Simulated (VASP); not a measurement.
# GaSb in VASP: a series of runs

The runs below take GaSb through single point, with PBE.

Everything below comes from runs of VASP 6.6.1. Logs are shortened: lines on timing, memory, paths and dates and some standing lists are left out, and cuts for length are marked.

## 1. The cell of the first run

The cell holds a slab with vacuum, 2 atoms: a = 4.326 Å, b = 4.326 Å, c = 24.600 Å, α = 90.00°, β = 90.00°, γ = 120.00°.

## 2. Single point, PBE

Input file INCAR:

```
PREC     = Accurate       # precision mode
ENCUT    = 400            # plane-wave cutoff, eV
EDIFF    = 1E-6           # SCF threshold, eV
ISMEAR   = 0              # smearing method
SIGMA    = 0.01           # smearing width, eV
LREAL    = False          # projectors in reciprocal space
LASPH    = True           # aspherical terms in the spheres
NELM     = 120            # most SCF steps
ALGO     = Normal         # electronic algorithm
ISIF     = 2              # what is computed and relaxed
LWAVE    = False          # write WAVECAR
LCHARG   = False          # write CHGCAR
LDIPOL   = True         
IDIPOL   = 3            
DIPOL    = 0.5 0.5 0.333
GGA      = PE             # functional
ISYM     = 0            
NBANDS   = 16             # bands
GGA_COMPAT= False        
NELMDL   = -8
```

Input file KPOINTS:

```
regular mesh
0
Gamma
  6 6 1
```

Input file POSCAR:

```
GaSb
1.0
    4.3260953433      0.0000000000      0.0000000000
   -2.1630476717      3.7465084664      0.0000000000
    0.0000000000      0.0000000000     24.6000000000
Ga Sb
1 1
Direct
    0.3333333333      0.6666666667      0.3202174104
    0.6666666667      0.3333333333      0.3464492562
```

Potentials or basis: VASP PAW PBE potentials, release 64 (Ga_d, Sb).

Command:

```sh
$ cat potpaw_PBE.64/Ga_d/POTCAR potpaw_PBE.64/Sb/POTCAR > POTCAR
$ mpirun -np 1 vasp_std > vasp.out
```

OUTCAR:

```text
PREC = Accurate
   ENCUT = 400
   EDIFF = 1E-6
   ISMEAR = 0
   LREAL = False
   LASPH = True
   NELM = 120
   ISIF = 2
   GGA = PE
   ISYM = 0
   NELMDL = -8

 ion  position               nearest neighbor table
   1  0.333  0.667  0.320-   2 2.58   2 2.58   2 2.58
   2  0.667  0.333  0.346-   1 2.58   1 2.58   1 2.58

IMPORTANT INFORMATION: All symmetrisations will be switched off!
NOSYMM: (Re-)initialisation of all symmetry stuff for point group C_1.

----------------------------------------------------------------------------------------

                                     Primitive cell

  volume of cell :     398.7107

  direct lattice vectors                    reciprocal lattice vectors
     4.326095343  0.000000000  0.000000000     0.231155331  0.133457592  0.000000000
    -2.163047672  3.746508466  0.000000000     0.000000000  0.266915185  0.000000000
     0.000000000  0.000000000 24.600000000     0.000000000  0.000000000  0.040650407

  length of vectors
     4.326095343  4.326095343 24.600000000     0.266915185  0.266915185  0.040650407

  position of ions in fractional coordinates (direct lattice)
     0.333333333  0.666666667  0.320217410
     0.666666667  0.333333333  0.346449256

  ion indices of the primitive-cell ions
   primitive index   ion index
                 1           1
                 2           2

----------------------------------------------------------------------------------------

 KPOINTS: regular mesh

Automatic generation of k-mesh.
 Grid dimensions read from file:
 generate k-points for:    6    6    1

 Generating k-lattice:

  Cartesian coordinates                     Fractional coordinates (reciprocal lattice)
     0.038525888  0.022242932  0.000000000     0.166666667  0.000000000  0.000000000
     0.000000000  0.044485864  0.000000000     0.000000000  0.166666667  0.000000000
     0.000000000  0.000000000  0.040650407     0.000000000  0.000000000  1.000000000

  Length of vectors
     0.044485864  0.044485864  0.040650407

  Shift w.r.t. Gamma in fractional coordinates (k-lattice)
     0.000000000  0.000000000  0.000000000

 Subroutine IBZKPT returns following result:
 ===========================================

 Found     20 irreducible k-points:

 Following reciprocal coordinates:
            Coordinates               Weight
  0.000000  0.000000  0.000000      1.000000
  0.166667 -0.000000  0.000000      2.000000
[... 41 lines left out ...]
   NFREE  =      0    steps in history (QN), initial steepest desc. (CG)
   ISIF   =      2    stress and relaxation
   ISYM   =      0    0-nonsym 1-usesym 2-fastsym
   POTIM  = 0.5000    time-step for ionic-motion
   TEBEG  =    0.0;   TEEND  =   0.0 temperature during run
   PSTRESS=    0.0 pullay stress
   NELECT =      18.0000    total number of electrons
   NUPDOWN=      -1.0000    fix difference up-down
   EMIN   =  10.00;   EMAX   =-10.00  energy-range for DOS
   EFERMI =   0.00;   METHOD = LEGACY
   ISMEAR =     0;   SIGMA  =   0.01  broadening in eV -4-tet -1-fermi 0-gaus
   EFERMI_NEDOS =   21; number of points for ismear=-14 and -15
   IALGO  =     38    algorithm
   IMIX   =      4    mixing-type and parameters
     AMIX     =   0.40;   BMIX     =  1.00
     AMIX_MAG =   1.60;   BMIX_MAG =  1.00
  volume/ion in A,a.u.               =     199.36      1345.32
  Fermi-wavevector in a.u.,A,eV,Ry     =   0.582925  1.101569  4.623288  0.339802
  Thomas-Fermi vector in A             =   1.628023
   LORBIT       =      0    0 simple, 1 ext, 2 COOP (PROOUT), +10 PAW based schemes
   GGA     = PE    functional components
   LHFCALC =     F    Hartree Fock is set to
   AEXX    =    0.0000 exact exchange contribution
   IVDW    =     0    specifies the selected vdW correction
   LEPSILON=     F    determine dielectric tensor
   LRPA    =     F    only Hartree local field effects (RPA)
 non-spin polarized calculation
 Gauss-broadening in eV      SIGMA  =   0.01
  energy-cutoff  :      400.00
  volume of cell :      398.71
 maximum number of plane-waves:      7278
   NGX = 15   NGY = 15   NGZ = 81

 dipolmoment           0.000000      0.000000     -0.000001 electrons x Angstroem

 number of electron      17.9999988 magnetization

 dipolmoment           0.000000      0.000000      0.043001 electrons x Angstroem

 Free energy of the ion-electron system (eV)
  ---------------------------------------------------
  ext. energy  EPLUGINS =         0.00000000
  ---------------------------------------------------
  free energy    TOTEN  =        -6.56467125 eV

  energy without entropy =       -6.56467125  energy(sigma->0) =       -6.56467125

 E-fermi :  -3.4874     XC(G=0):  -1.8209

 val. band max:       -3.5980325918   @ k =   0.3333   0.3333   0.0000
 cond. band min:      -2.7103852246   @ k =   0.0000   0.0000   0.0000
 fundamental gap:      0.8876473672
 Fermi energy:        -3.4873729757

 k-point     1 :       0.0000    0.0000    0.0000
  band No.  band energies     occupation
      1     -18.2362      2.00000
      2     -18.1775      2.00000
      3     -18.1775      2.00000
      4     -18.1220      2.00000
      5     -18.1220      2.00000
      6     -13.6589      2.00000
[... 357 lines left out ...]
      3     -18.1792      2.00000
      4     -18.1315      2.00000
      5     -18.1036      2.00000
      6     -11.8329      2.00000
[... 8 lines left out ...]
     15       3.4200      0.00000
     16       3.4278      0.00000

------------------------ aborting loop because EDIFF is reached ----------------------------------------

 vacuum level on the upper side and lower side of the slab       (xc-potential included)         0.227        -0.244

  FORCE on cell =-STRESS in cart. coord.  units (eV):
  Direction    XX          YY          ZZ          XY          YZ          ZX
  --------------------------------------------------------------------------------------
  -------------------------------------------------------------------------------------
  Total        0.8269191      0.8268614      0.0766034     -0.0000497      0.0000001     -0.0000002
  in kB        3.3228879      3.3226560      0.3078227     -0.0001998      0.0000005     -0.0000007
  external PRESSURE =       2.3177888 kB  Pullay stress =       0.0000000 kB

 VOLUME and BASIS-vectors are now :
 -----------------------------------------------------------------------------
  energy-cutoff  :      400.00
  volume of cell :      398.71
      direct lattice vectors                 reciprocal lattice vectors
     4.326095343  0.000000000  0.000000000     0.231155331  0.133457592  0.000000000
    -2.163047672  3.746508466  0.000000000     0.000000000  0.266915185  0.000000000
     0.000000000  0.000000000 24.600000000     0.000000000  0.000000000  0.040650407

 POSITION                                       TOTAL-FORCE (eV/Angst)
 -----------------------------------------------------------------------------------
     -0.00000      2.49767      7.87735         0.000002     -0.000001     -0.207763
      2.16305      1.24884      8.52265        -0.000002      0.000001      0.207763
 -----------------------------------------------------------------------------------
    total drift:                                0.000004     -0.000003     -0.000168

  FREE ENERGIE OF THE ION-ELECTRON SYSTEM (eV)
  ---------------------------------------------------
  free  energy   TOTEN  =        -6.5646712521 eV

  energy  without entropy=       -6.5646712521  energy(sigma->0) =       -6.56467125

 vacuum level on the upper side and lower side of the slab         1.550         1.034
```

stdout:

```text
POSCAR found type information on POSCAR GaSb
 POSCAR found :  2 types and       2 ions
 scaLAPACK will be used
 LDA part: xc-table for (Slater+PW92), standard interpolation
 POSCAR, INCAR and KPOINTS ok, starting setup
 FFT: planning ... GRIDC
 FFT: planning ... GRID_SOFT
 FFT: planning ... GRID
 WAVECAR not read
 entering main loop
```

Wall time 2.2 min (1 thread of Intel Xeon 8481C, shared host); peak memory 0.41 GiB.

What came out:

- Free energy: -6.5647 eV
- Largest force: 0.208 eV/Å
- Band gap on the k mesh: 0.89 eV (least direct gap 0.95 eV)

Forces on the atoms (eV/Å):
```
Ga   0.000  0.000 -0.208
Sb   0.000  0.000  0.208
```

Levels at points of the mesh, in eV from the valence-band top:
```csv
k point,band 6,band 7,band 8,band 9,band 10,band 11,band 12,band 13
"(0.00, 0.00, 0.00)",-10.06,-2.44,-0.07,-0.07,0.89,3.06,4.22,4.22
"(0.50, 0.00, 0.00)",-8.56,-5.85,-1.44,-0.54,1.35,2.25,5.74,6.47
"(0.00, 0.50, 0.00)",-8.56,-5.85,-1.44,-0.54,1.35,2.25,5.74,6.47
"(0.50, 0.50, 0.00)",-8.56,-5.85,-1.44,-0.54,1.35,2.25,5.74,6.47
```

Caveat: spin-orbit coupling is left out, which moves the levels of the heavy elements.

(Part 1 of 2 ends here.)
